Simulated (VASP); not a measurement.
# Cs2Br (Pnnm) in VASP: single point with PBE

Aim: the single point of Cs2Br with PBE.

Program: VASP 6.6.1. These are calculated values, not measurements. Logs are shortened: lines on timing, memory, paths and dates and some standing lists are left out, and cuts for length are marked.

## 1. The cell of the first run

Symmetry: Pnnm, No. 58, orthorhombic system. The conventional cell has a = 7.154 Å, b = 7.372 Å, c = 4.815 Å, α = 90.00°, β = 90.00°, γ = 90.00°. Cs (site symmetry m) has 3 Br at 3.10 to 3.17 Å and 1 Cs at 4.13 Å within 4.2 Å. Within 4.1 Å of Br (site symmetry 2/m) lie 6 Cs at 3.10 to 3.17 Å.

## 2. Single point, PBE

Input file INCAR:

```
SYSTEM = Cs2Br
  PREC = Accurate
  ENCUT = 520
  EDIFF = 1E-7
  ISMEAR = 0
  SIGMA = 0.1
  LREAL = .False.
  LASPH = .True.
  NELM = 80
  ALGO = Normal
  ISIF = 2
  LWAVE = .False.
  LCHARG = .True.
  GGA = PE
  LELF = .True.
  LVHAR = .True.
  NBANDS = 34
```

Input file KPOINTS:

```
regular mesh
0
Gamma
  4 4 4
  0 0 0
```

Input file POSCAR:

```
Cs2Br
1.0
    7.1539615076      0.0000000000      0.0000000000
    0.0000000000      7.3717904638      0.0000000000
    0.0000000000      0.0000000000      4.8151663993
Cs Br
4 2
Direct
    0.2250000000      0.8250000000      0.5000000000
    0.7250000000      0.6750000000      0.0000000000
    0.7750000000      0.1750000000      0.5000000000
    0.2750000000      0.3250000000      0.0000000000
    0.5000000000      0.5000000000      0.5000000000
    0.0000000000      0.0000000000      0.0000000000
```

Potentials or basis: VASP PAW PBE potentials, release 64 (Cs_sv, Br).

The run is started by

```sh
cat potpaw_PBE.64/Cs_sv/POTCAR potpaw_PBE.64/Br/POTCAR > POTCAR
mpirun -np 1 vasp_std > vasp.out
```

OUTCAR:

```text
SYSTEM = Cs2Br
   PREC = Accurate
   ENCUT = 520
   EDIFF = 1E-7
   ISMEAR = 0
   LREAL = .False.
   LASPH = .True.
   NELM = 80
   ISIF = 2
   GGA = PE

 ion  position               nearest neighbor table
   1  0.225  0.825  0.500-
   2  0.725  0.675  0.000-
   3  0.775  0.175  0.500-
   4  0.275  0.325  0.000-
   5  0.500  0.500  0.500-
   6  0.000  0.000  0.000-

  LATTYP: Found a simple orthorhombic cell.
 ALAT       =     4.8151663993
 B/A-ratio  =     1.4857142857
 C/A-ratio  =     1.5309523810

  Lattice vectors:

 A1 = (   0.0000000000,   0.0000000000,   4.8151663993)
 A2 = (   7.1539615076,   0.0000000000,   0.0000000000)
 A3 = (   0.0000000000,   7.3717904638,   0.0000000000)

Analysis of symmetry for initial positions (statically):
=====================================================================
 Subroutine PRICEL returns:
 Original cell was already a primitive cell.

 Routine SETGRP: Setting up the symmetry group for a
 simple orthorhombic supercell.

 Subroutine GETGRP returns: Found  8 space group operations
 (whereof  4 operations were pure point group operations)
 out of a pool of  8 trial point group operations.

The static configuration has the point symmetry C_2h.
 The point group associated with its full space group is D_2h.

Analysis of symmetry for dynamics (positions and initial velocities):
=====================================================================
 Subroutine PRICEL returns:
 Original cell was already a primitive cell.

 Routine SETGRP: Setting up the symmetry group for a
 simple orthorhombic supercell.

 Subroutine GETGRP returns: Found  8 space group operations
 (whereof  4 operations were pure point group operations)
 out of a pool of  8 trial point group operations.

The dynamic configuration has the point symmetry C_2h.
 The point group associated with its full space group is D_2h.

 Subroutine INISYM returns: Found  8 space group operations
 (whereof  4 operations are pure point group operations),
 and found     1 'primitive' translations

----------------------------------------------------------------------------------------

                                     Primitive cell

  volume of cell :     253.9399

[... 95 lines left out ...]
   NELM   =     80;   NELMIN=  2; NELMDL= -5     # of ELM steps
   EDIFF  = 0.1E-06   stopping-criterion for ELM
   LREAL  =      F    real-space projection
   EDIFFG = 0.1E-05   stopping-criterion for IOM
   NSW    =      0    number of steps for IOM
   IBRION =     -1    ionic relax: 0-MD 1-quasi-New 2-CG
   NFREE  =      0    steps in history (QN), initial steepest desc. (CG)
   ISIF   =      2    stress and relaxation
   ISYM   =      2    0-nonsym 1-usesym 2-fastsym
   POTIM  = 0.5000    time-step for ionic-motion
   TEBEG  =    0.0;   TEEND  =   0.0 temperature during run
   PSTRESS=    0.0 pullay stress
   NELECT =      50.0000    total number of electrons
   NUPDOWN=      -1.0000    fix difference up-down
   EMIN   =  10.00;   EMAX   =-10.00  energy-range for DOS
   EFERMI =   0.00;   METHOD = LEGACY
   ISMEAR =     0;   SIGMA  =   0.10  broadening in eV -4-tet -1-fermi 0-gaus
   EFERMI_NEDOS =   21; number of points for ismear=-14 and -15
   IALGO  =     38    algorithm
   IMIX   =      4    mixing-type and parameters
     AMIX     =   0.40;   BMIX     =  1.00
     AMIX_MAG =   1.60;   BMIX_MAG =  1.00
  volume/ion in A,a.u.               =      42.32       285.61
  Fermi-wavevector in a.u.,A,eV,Ry     =   0.952404  1.799783 12.341482  0.907073
  Thomas-Fermi vector in A             =   2.080964
   LORBIT       =      0    0 simple, 1 ext, 2 COOP (PROOUT), +10 PAW based schemes
   GGA     = PE    functional components
   LHFCALC =     F    Hartree Fock is set to
   AEXX    =    0.0000 exact exchange contribution
   IVDW    =     0    specifies the selected vdW correction
   LEPSILON=     F    determine dielectric tensor
   LRPA    =     F    only Hartree local field effects (RPA)
 non-spin polarized calculation
 Gauss-broadening in eV      SIGMA  =   0.10
  energy-cutoff  :      520.00
  volume of cell :      253.94
 maximum number of plane-waves:      6878
 NGX is ok and might be reduce to    54

 number of electron      50.0000004 magnetization

 Free energy of the ion-electron system (eV)
  ---------------------------------------------------
  ext. energy  EPLUGINS =         0.00000000
  ---------------------------------------------------
  free energy    TOTEN  =       -10.33922073 eV

  energy without entropy =      -10.30078086  energy(sigma->0) =      -10.32000080

 E-fermi :   4.0367     XC(G=0):  -8.0152

 val. band max:        4.0252435914   @ k =   0.5000   0.5000   0.2500
 cond. band min:       4.0884873871   @ k =   0.2500   0.2500   0.5000
 fundamental gap:      0.0632437956
 Fermi energy:         4.0366769162

 k-point     1 :       0.0000    0.0000    0.0000
  band No.  band energies     occupation
      1     -19.8180      2.00000
      2     -19.6537      2.00000
      3     -19.6478      2.00000
      4     -19.6283      2.00000
      5     -13.6691      2.00000
      6     -13.3042      2.00000
[... 877 lines left out ...]
     33       6.9391      0.00000
     34       6.9391      0.00000

 [... further k-points ...]

------------------------ aborting loop because EDIFF is reached ----------------------------------------

  FORCE on cell =-STRESS in cart. coord.  units (eV):
  Direction    XX          YY          ZZ          XY          YZ          ZX
  --------------------------------------------------------------------------------------
  -------------------------------------------------------------------------------------
  Total       14.6938043     14.5636968     14.2147872      0.0000000      0.0000000      0.0000000
  in kB       92.7073040     91.8864199     89.6850518      0.0000000      0.0000000      0.0000000
  external PRESSURE =      91.4262586 kB  Pullay stress =       0.0000000 kB

 VOLUME and BASIS-vectors are now :
 -----------------------------------------------------------------------------
  energy-cutoff  :      520.00
  volume of cell :      253.94
      direct lattice vectors                 reciprocal lattice vectors
     7.153961508  0.000000000  0.000000000     0.139782692  0.000000000  0.000000000
     0.000000000  7.371790464  0.000000000     0.000000000  0.135652255  0.000000000
     0.000000000  0.000000000  4.815166399     0.000000000  0.000000000  0.207677143

 POSITION                                       TOTAL-FORCE (eV/Angst)
 -----------------------------------------------------------------------------------
      1.60964      6.08173      2.40758         0.203762      0.032395      0.000000
      5.18662      4.97596      0.00000         0.203762     -0.032395      0.000000
      5.54432      1.29006      2.40758        -0.203762     -0.032395     -0.000000
      1.96734      2.39583      0.00000        -0.203762      0.032395      0.000000
      3.57698      3.68590      2.40758         0.000000      0.000000      0.000000
      0.00000      0.00000      0.00000         0.000000      0.000000      0.000000
 -----------------------------------------------------------------------------------
    total drift:                               -0.000000      0.000000      0.000000

  FREE ENERGIE OF THE ION-ELECTRON SYSTEM (eV)
  ---------------------------------------------------
  free  energy   TOTEN  =       -10.3392207349 eV

  energy  without entropy=      -10.3007808577  energy(sigma->0) =      -10.32000080
```

stdout:

```text
POSCAR found type information on POSCAR CsBr
 POSCAR found :  2 types and       6 ions
 scaLAPACK will be used
 LDA part: xc-table for (Slater+PW92), standard interpolation
 POSCAR, INCAR and KPOINTS ok, starting setup
 FFT: planning ... GRIDC
 FFT: planning ... GRID_SOFT
 FFT: planning ... GRID
 WAVECAR not read
 entering main loop
```

Run time: 8.2 min. Hardware: 1 thread of Oxide Virtual Turin-like, shared host; peak memory 0.39 GiB.

Results:

```
Free energy            : -10.3392 eV
Pressure               : 9.1 GPa
Largest force          : 0.206 eV/Å
Band gap on the k mesh : zero (bands 25 and 26 overlap by 0.75 eV)
```

Forces in eV/Å, atoms in the order of the input:
```
Cs   0.204  0.032  0.000
Cs   0.204 -0.032  0.000
Cs  -0.204 -0.032  0.000
Cs  -0.204  0.032  0.000
Br   0.000  0.000  0.000
Br   0.000  0.000  0.000
```

Stress tensor (GPa, compression positive):
```
9.27 0.00 0.00
0.00 9.19 0.00
0.00 0.00 8.97
```

Caveat: the cell stands under pressure; spin-orbit coupling is left out, which moves the levels of the heavy elements.

The gap in the log of VASP goes by the Fermi energy; the results here count the filled bands.